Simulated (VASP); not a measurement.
# Bi (R-3m) in VASP: further runs, part 2 of 2

VASP 6.6.1. Earlier steps stand in the parts before.

### 3 Single point, r2SCAN

Contents of POSCAR:

```
Bi
1.0
    2.2672586491      1.3090023913      4.1166667488
   -2.2672586491      1.3090023913      4.1166667488
    0.0000000000     -2.6180047827      4.1166667487
Bi
2
Direct
    0.2317091399      0.2317091399      0.2317091399
    0.7682908601      0.7682908601      0.7682908601
```

Contents of INCAR.step1:

```
SYSTEM = Bi
PREC = Accurate
ENCUT = 520
ISMEAR = -1
SIGMA = 0.3
LREAL = .FALSE.
LASPH = .TRUE.
NELM = 80
NBANDS = 22
GGA = PE
ALGO = Normal
EDIFF = 1E-4
LWAVE = .TRUE.
LCHARG = .FALSE.
```

Contents of INCAR.step2:

```
SYSTEM = Bi
PREC = Accurate
ENCUT = 520
EDIFF = 1E-7
ISMEAR = -1
SIGMA = 0.3
LREAL = .FALSE.
LASPH = .TRUE.
NELM = 80
ALGO = Normal
ISIF = 2
LWAVE = .FALSE.
LCHARG = .FALSE.
METAGGA = R2SCAN
LMIXTAU = .TRUE.
NBANDS = 22
ISTART = 1
```

Contents of KPOINTS:

```
Automatic mesh
0
G
  9 9 9
  0 0 0
```

Potentials or basis: VASP PAW PBE potentials, release 64 (Bi_d).

Command:

```bash
cat potpaw_PBE.64/Bi_d/POTCAR > POTCAR
cp INCAR.step1 INCAR
mpirun -np 1 vasp_std > vasp.out
cp INCAR.step2 INCAR
mpirun -np 1 vasp_std > vasp.out
```

OUTCAR:

```text
SYSTEM = Bi
   PREC = Accurate
   ENCUT = 520
   EDIFF = 1E-7
   ISMEAR = -1
   LREAL = .FALSE.
   LASPH = .TRUE.
   NELM = 80
   ISIF = 2
   METAGGA = R2SCAN
   ISTART = 1

 ion  position               nearest neighbor table
   1  0.232  0.232  0.232-   2 3.07   2 3.07   2 3.07   2 3.63   2 3.63   2 3.63
   2  0.768  0.768  0.768-   1 3.07   1 3.07   1 3.07   1 3.63   1 3.63   1 3.63

  LATTYP: Found a trigonal (rhomboedric) cell.
 ALAT       =     4.8786160090
 COS(alpha) =     0.5680446502

  Lattice vectors:

 A1 = (   2.2672586491,   1.3090023913,   4.1166667488)
 A2 = (  -2.2672586491,   1.3090023913,   4.1166667488)
 A3 = (   0.0000000000,  -2.6180047827,   4.1166667487)

Analysis of symmetry for initial positions (statically):
=====================================================================
 Subroutine PRICEL returns:
 Original cell was already a primitive cell.

 Routine SETGRP: Setting up the symmetry group for a
 trigonal (rhombohedral) supercell.

 Subroutine GETGRP returns: Found 12 space group operations
 (whereof 12 operations were pure point group operations)
 out of a pool of 12 trial point group operations.

The static configuration has the point symmetry D_3d.

Analysis of symmetry for dynamics (positions and initial velocities):
=====================================================================
 Subroutine PRICEL returns:
 Original cell was already a primitive cell.

 Routine SETGRP: Setting up the symmetry group for a
 trigonal (rhombohedral) supercell.

 Subroutine GETGRP returns: Found 12 space group operations
 (whereof 12 operations were pure point group operations)
 out of a pool of 12 trial point group operations.

The dynamic configuration has the point symmetry D_3d.

 Subroutine INISYM returns: Found 12 space group operations
 (whereof 12 operations are pure point group operations),
 and found     1 'primitive' translations

----------------------------------------------------------------------------------------

                                     Primitive cell

  volume of cell :      73.3058

  direct lattice vectors                    reciprocal lattice vectors
     2.267258649  1.309002391  4.116666749     0.220530640  0.127323424  0.080971658
    -2.267258649  1.309002391  4.116666749    -0.220530640  0.127323424  0.080971658
     0.000000000 -2.618004783  4.116666749     0.000000000 -0.254646848  0.080971658

  length of vectors
     4.878616009  4.878616009  4.878616009     0.267210454  0.267210454  0.267210454

  position of ions in fractional coordinates (direct lattice)
     0.231709140  0.231709140  0.231709140
     0.768290860  0.768290860  0.768290860

  ion indices of the primitive-cell ions
   primitive index   ion index
                 1           1
                 2           2

----------------------------------------------------------------------------------------

 KPOINTS: Automatic mesh

Automatic generation of k-mesh.
 Grid dimensions read from file:
 generate k-points for:    9    9    9

 Generating k-lattice:

  Cartesian coordinates                     Fractional coordinates (reciprocal lattice)
     0.024503404  0.014147047  0.008996851     0.111111111  0.000000000 -0.000000000
    -0.024503404  0.014147047  0.008996851     0.000000000  0.111111111 -0.000000000
     0.000000000 -0.028294094  0.008996851     0.000000000  0.000000000  0.111111111

  Length of vectors
     0.029690050  0.029690050  0.029690050

  Shift w.r.t. Gamma in fractional coordinates (k-lattice)
     0.000000000  0.000000000  0.000000000

 Subroutine IBZKPT returns following result:
 ===========================================

 Found     85 irreducible k-points:

 Following reciprocal coordinates:
            Coordinates               Weight
  0.000000  0.000000  0.000000      1.000000
  0.111111  0.000000  0.000000      6.000000
  0.222222  0.000000  0.000000      6.000000
  0.333333 -0.000000  0.000000      6.000000
  0.444444  0.000000  0.000000      6.000000
  0.111111  0.111111  0.000000      6.000000
[... 16 lines left out ...]
 -0.333333  0.333333  0.000000      6.000000
  0.444444  0.444444  0.000000      6.000000
 [... further k-points ...]
   k-points           NKPTS =     85   k-points in BZ     NKDIM =     85   number of bands    NBANDS=     22
   number of dos      NEDOS =    301   number of ions     NIONS =      2
   total plane-waves  NPLWV =  46656
   dimension x,y,z NGX =    36 NGY =   36 NGZ =   36
   dimension x,y,z NGXF=    72 NGYF=   72 NGZF=   72
   ions per type =               2
   NGX,Y,Z   is equivalent  to a cutoff of  12.27, 12.27, 12.27 a.u.
   NGXF,Y,Z  is equivalent  to a cutoff of  24.54, 24.54, 24.54 a.u.
 SYSTEM =  Bi
   PREC   = accura    normal or accurate (medium, high low for compatibility)
   ISTART =      1    job   : 0-new  1-cont  2-samecut
   ICHARG =      0    charge: 1-file 2-atom 10-const
   ISPIN  =      1    spin polarized calculation?
   LNONCOLLINEAR =      F non collinear calculations
   LSORBIT =      F    spin-orbit coupling
   LASPH  =      T    aspherical Exc in radial PAW
   ENCUT  =  520.0 eV  38.22 Ry    6.18 a.u.   9.07  9.07  9.07*2*pi/ulx,y,z
   NELM   =     80;   NELMIN=  2; NELMDL=  0     # of ELM steps
   EDIFF  = 0.1E-06   stopping-criterion for ELM
   LREAL  =      F    real-space projection
   EDIFFG = 0.1E-05   stopping-criterion for IOM
   NSW    =      0    number of steps for IOM
   IBRION =     -1    ionic relax: 0-MD 1-quasi-New 2-CG
   NFREE  =      0    steps in history (QN), initial steepest desc. (CG)
   ISIF   =      2    stress and relaxation
   ISYM   =      2    0-nonsym 1-usesym 2-fastsym
   POTIM  = 0.5000    time-step for ionic-motion
   TEBEG  =    0.0;   TEEND  =   0.0 temperature during run
   PSTRESS=    0.0 pullay stress
   NELECT =      30.0000    total number of electrons
   NUPDOWN=      -1.0000    fix difference up-down
   EMIN   =  10.00;   EMAX   =-10.00  energy-range for DOS
   EFERMI =   0.00;   METHOD = LEGACY
   ISMEAR =    -1;   SIGMA  =   0.30  broadening in eV -4-tet -1-fermi 0-gaus
   EFERMI_NEDOS =   21; number of points for ismear=-14 and -15
   IALGO  =     38    algorithm
   IMIX   =      4    mixing-type and parameters
     AMIX     =   0.40;   BMIX     =  1.00
     AMIX_MAG =   1.60;   BMIX_MAG =  1.00
  volume/ion in A,a.u.               =      36.65       247.35
  Fermi-wavevector in a.u.,A,eV,Ry     =   1.215446  2.296860 20.100017  1.477310
  Thomas-Fermi vector in A             =   2.350833
   LORBIT       =      0    0 simple, 1 ext, 2 COOP (PROOUT), +10 PAW based schemes
   METAGGA = R2SCAN    functional components
   LHFCALC =     F    Hartree Fock is set to
   AEXX    =    0.0000 exact exchange contribution
   IVDW    =     0    specifies the selected vdW correction
   LEPSILON=     F    determine dielectric tensor
   LRPA    =     F    only Hartree local field effects (RPA)
 non-spin polarized calculation
  energy-cutoff  :      520.00
  volume of cell :       73.31
 maximum number of plane-waves:      2004
   NGX = 19   NGY = 19   NGZ = 19

 number of electron      30.0000004 magnetization

 Free energy of the ion-electron system (eV)
  ---------------------------------------------------
  ext. energy  EPLUGINS =         0.00000000
  ---------------------------------------------------
  free energy    TOTEN  =      -117.07565292 eV

  energy without entropy =     -116.87886574  energy(sigma->0) =     -116.97725933

 E-fermi :   5.9202     XC(G=0):  -9.9793

 val. band max:        5.8446192086   @ k =   0.4444   0.0000   0.0000
 cond. band min:       6.0222405273   @ k =   0.4444   0.1111   0.1111
 fundamental gap:      0.1776213187
 Fermi energy:         5.9202372741

 k-point     1 :       0.0000    0.0000    0.0000
  band No.  band energies     occupation
      1     -17.7939      2.00000
      2     -17.7939      2.00000
      3     -17.6382      2.00000
      4     -17.6382      2.00000
      5     -17.6182      2.00000
      6     -17.4476      2.00000
[... 14 lines left out ...]
     21      12.2151      0.00000
     22      12.3286      0.00000

 k-point     2 :       0.1111    0.0000    0.0000
  band No.  band energies     occupation
      1     -17.7863      2.00000
      2     -17.7825      2.00000
      3     -17.6349      2.00000
      4     -17.6310      2.00000
      5     -17.6125      2.00000
      6     -17.4533      2.00000
[... 14 lines left out ...]
     21      12.3121      0.00000
     22      13.2789      0.00000
[... 523 lines left out ...]
     21      14.4384      0.00000
     22      16.2110      0.00000

 k-point    24 :       0.4444    0.4444    0.0000
  band No.  band energies     occupation
      1     -17.7806      2.00000
      2     -17.6465      2.00000
      3     -17.6415      2.00000
      4     -17.5436      2.00000
      5     -17.5417      2.00000
      6     -17.5166      2.00000
[... 14 lines left out ...]
     21      15.7775      0.00000
     22      16.4097      0.00000

 [... further k-points ...]
[... 5 lines left out ...]
  --------------------------------------------------------------------------------------
  -------------------------------------------------------------------------------------
  Total        0.0653846      0.0653846      0.0565943      0.0000000      0.0000000      0.0000000
  in kB        1.4290496      1.4290496      1.2369288      0.0000000      0.0000000      0.0000000
  external PRESSURE =       1.3650093 kB  Pullay stress =       0.0000000 kB

 VOLUME and BASIS-vectors are now :
 -----------------------------------------------------------------------------
  energy-cutoff  :      520.00
  volume of cell :       73.31
      direct lattice vectors                 reciprocal lattice vectors
     2.267258649  1.309002391  4.116666749     0.220530640  0.127323424  0.080971658
    -2.267258649  1.309002391  4.116666749    -0.220530640  0.127323424  0.080971658
     0.000000000 -2.618004783  4.116666749     0.000000000 -0.254646848  0.080971658

 POSITION                                       TOTAL-FORCE (eV/Angst)
 -----------------------------------------------------------------------------------
      0.00000     -0.00000      2.86161         0.000000     -0.000000      0.101569
      0.00000     -0.00000      9.48839         0.000000      0.000000     -0.101569
 -----------------------------------------------------------------------------------
    total drift:                               -0.000000      0.000000     -0.000000

  FREE ENERGIE OF THE ION-ELECTRON SYSTEM (eV)
  ---------------------------------------------------
  free  energy   TOTEN  =      -117.0756529172 eV

  energy  without entropy=     -116.8788657411  energy(sigma->0) =     -116.97725933
```

OUTCAR.step1:

```text
SYSTEM = Bi
   PREC = Accurate
   ENCUT = 520
   ISMEAR = -1
   LREAL = .FALSE.
   LASPH = .TRUE.
[... 821 lines left out ...]
      0.00000     -0.00000      2.86161         0.000000     -0.000000      0.321466
      0.00000     -0.00000      9.48839         0.000000      0.000000     -0.321466
 -----------------------------------------------------------------------------------
    total drift:                               -0.000000      0.000000     -0.000000

  FREE ENERGIE OF THE ION-ELECTRON SYSTEM (eV)
  ---------------------------------------------------
  free  energy   TOTEN  =        -7.8559464263 eV

  energy  without entropy=       -7.6205851276  energy(sigma->0) =       -7.73826578
```

It took 5 min on 1 thread of Intel Xeon Platinum 8488C (Sapphire Rapids), shared host; peak memory 0.28 GiB.

What came out:

```yaml
Free_energy: -117.0757 eV
Pressure: 0.1 GPa
Largest_force: 0.102 eV/Å
```

Forces in eV/Å, atoms in the order of the input:
```
Bi   0.000  0.000  0.102
Bi   0.000  0.000 -0.102
```

Caveat: so wide a smearing shifts energies and pressures; the PAW data sets were made with another functional, which shifts forces and pressure a little; spin-orbit coupling is left out, which moves the levels of the heavy elements.

### 4 Single point, r2SCAN

POSCAR is that of step 3.

Contents of INCAR.step1:

```
PREC = Accurate ; ENCUT = 520
ISMEAR = -1 ; SIGMA = 0.6
LREAL = False ; LASPH = True
NELM = 100 ; NBANDS = 22
GGA = PE ; ALGO = Normal
EDIFF = 1E-4 ; LWAVE = True
LCHARG = False
```

Contents of INCAR.step2:

```
PREC = Accurate ; ENCUT = 520
EDIFF = 1E-7 ; ISMEAR = -1
SIGMA = 0.6 ; LREAL = False
LASPH = True ; NELM = 100
ALGO = Normal ; ISIF = 2
LWAVE = False ; LCHARG = False
METAGGA = R2SCAN ; LMIXTAU = True
NBANDS = 22 ; ISTART = 1
```

Contents of KPOINTS:

```
Automatic mesh
0
Gamma
  9 9 9
```

Command:

```bash
cat potpaw_PBE.64/Bi_d/POTCAR > POTCAR
cp INCAR.step1 INCAR
mpirun -np 1 vasp_std > vasp.out
cp INCAR.step2 INCAR
mpirun -np 1 vasp_std > vasp.out
```

Wall time 5 min (1 thread of Intel Xeon Platinum 8488C (Sapphire Rapids), shared host); peak memory 0.28 GiB.

It converged, with:

| Property | Result |
| --- | --- |
| Free energy | -117.4714 eV |
| Pressure | 1.2 GPa |
| Largest force | 0.430 eV/Å |

Forces on the atoms (eV/Å):
```
Bi   0.000  0.000  0.430
Bi   0.000  0.000 -0.430
```

Stress tensor (GPa, compression positive):
```
1.41 0.00 0.00
0.00 1.41 0.00
0.00 0.00 0.91
```

Levels at points of the mesh, in eV from the Fermi level:
```
           k point  band 13  band 14  band 15  band 16  band 17  band 18
(0.00, 0.00, 0.00)    -1.85    -1.33    -1.33     2.25     2.82     2.82
```

Caveat: so wide a smearing shifts energies and pressures; the PAW data sets were made with another functional, which shifts forces and pressure a little; spin-orbit coupling is left out, which moves the levels of the heavy elements.

### 5 Single point, r2SCAN

POSCAR is that of step 4.

Contents of INCAR.step1:

```
PREC = Accurate
ENCUT = 520
ISMEAR = -1
SIGMA = 1.0
LREAL = False
LASPH = True
NELM = 100
NBANDS = 22
GGA = PE
ALGO = Normal
EDIFF = 1E-4
LWAVE = True
LCHARG = False
```

Contents of INCAR.step2:

```
PREC = Accurate
ENCUT = 520
EDIFF = 1E-6
ISMEAR = -1
SIGMA = 1.0
LREAL = False
LASPH = True
NELM = 100
ALGO = Normal
ISIF = 2
LWAVE = False
LCHARG = False
METAGGA = R2SCAN
LMIXTAU = True
NBANDS = 22
ISTART = 1
```

Contents of KPOINTS:

```
regular mesh
0
Gamma
  9 9 9
```

Command:

```bash
cat potpaw_PBE.64/Bi_d/POTCAR > POTCAR
cp INCAR.step1 INCAR
mpirun -np 1 vasp_std > vasp.out
cp INCAR.step2 INCAR
mpirun -np 1 vasp_std > vasp.out
```

Wall time 4.6 min (1 thread of Intel Xeon Platinum 8488C (Sapphire Rapids), shared host); peak memory 0.28 GiB.

Results (log left out):

```
Free energy   : -118.6425 eV
Pressure      : 4.0 GPa
Largest force : 0.828 eV/Å
```

Forces in eV/Å, atoms in the order of the input:
```
Bi   0.000  0.000  0.828
Bi   0.000  0.000 -0.828
```

Stress tensor (GPa, compression positive):
```
4.37 0.00 0.00
0.00 4.37 0.00
0.00 0.00 3.38
```

Levels at points of the mesh, in eV from the Fermi level:
| k point | band 12 | band 13 | band 14 | band 15 | band 16 | band 17 | band 18 | band 19 |
| --- | --- | --- | --- | --- | --- | --- | --- | --- |
| (0.00, 0.00, 0.00) | -7.94 | -1.87 | -1.36 | -1.36 | 2.23 | 2.79 | 2.79 | 6.03 |

Caveat: the cell stands under pressure; so wide a smearing shifts energies and pressures; the PAW data sets were made with another functional, which shifts forces and pressure a little; spin-orbit coupling is left out, which moves the levels of the heavy elements.

### 6 Single point, r2SCAN

POSCAR is that of step 5.

Contents of INCAR.step1:

```
  PREC = Accurate
  ENCUT = 520
  ISMEAR = 0
  SIGMA = 0.01
  LREAL = F
  LASPH = T
  NELM = 80
  NBANDS = 22
  GGA = PE
  ALGO = Normal
  EDIFF = 1E-4
  LWAVE = T
  LCHARG = F
```

Contents of INCAR.step2:

```
  PREC = Accurate
  ENCUT = 520
  EDIFF = 1E-6
  ISMEAR = 0
  SIGMA = 0.01
  LREAL = F
  LASPH = T
  NELM = 80
  ALGO = Normal
  ISIF = 2
  LWAVE = F
  LCHARG = F
  METAGGA = R2SCAN
  LMIXTAU = T
  NBANDS = 22
  ISTART = 1
```

KPOINTS is that of step 5.

Potentials or basis: VASP PAW PBE potentials, release 64 (Bi_d).

Command:

```bash
cat potpaw_PBE.64/Bi_d/POTCAR > POTCAR
cp INCAR.step1 INCAR
mpirun -np 1 vasp_std > vasp.out
cp INCAR.step2 INCAR
mpirun -np 1 vasp_std > vasp.out
```

Run time: 4.4 min. Hardware: 1 thread of Intel Xeon Platinum 8488C (Sapphire Rapids), shared host; peak memory 0.28 GiB.

Results (log left out):

* Free energy: -117.0093 eV
* Pressure: 0.0 GPa
* Largest force: 0.004 eV/Å

Forces on the atoms (eV/Å):
```
Bi   0.000  0.000  0.004
Bi   0.000  0.000 -0.004
```

Stress tensor (GPa, compression positive):
```
 0.00  0.00  0.00
 0.00  0.00  0.00
 0.00  0.00 -0.11
```

Levels at points of the mesh, in eV from the Fermi level:
| k point | band 12 | band 13 | band 14 | band 15 | band 16 | band 17 | band 18 | band 19 |
| --- | --- | --- | --- | --- | --- | --- | --- | --- |
| (0.00, 0.00, 0.00) | -7.81 | -1.74 | -1.22 | -1.22 | 2.34 | 2.92 | 2.92 | 6.14 |

Caveat: the PAW data sets were made with another functional, which shifts forces and pressure a little; spin-orbit coupling is left out, which moves the levels of the heavy elements.

### 7 Overview

| smearing | pressure (GPa) | largest force (eV/Å) |
| --- | --- | --- |
| fermi-dirac 0.2 eV | 0.0 | 0.03 |
| fermi-dirac 0.3 eV | 0.1 | 0.10 |
| fermi-dirac 0.6 eV | 1.2 | 0.43 |
| fermi-dirac 1 eV | 4.0 | 0.83 |
| gaussian 0.01 eV | 0.0 | - |

Alike in all rows: task single point; level r2SCAN; potentials or basis VASP PAW PBE potentials, release 64 (Bi_d); no spin polarisation; cell as given; k mesh 9 × 9 × 9; cutoff (eV) 520.

Caveats: the PAW data sets were made with another functional, which shifts forces and pressure a little; spin-orbit coupling is left out, which moves the levels of the heavy elements; so wide a smearing shifts energies and pressures (at least some runs); the cell stands under pressure (at least some runs).

Total energies depend on the potentials used, so only differences within one code and one set of settings carry meaning.
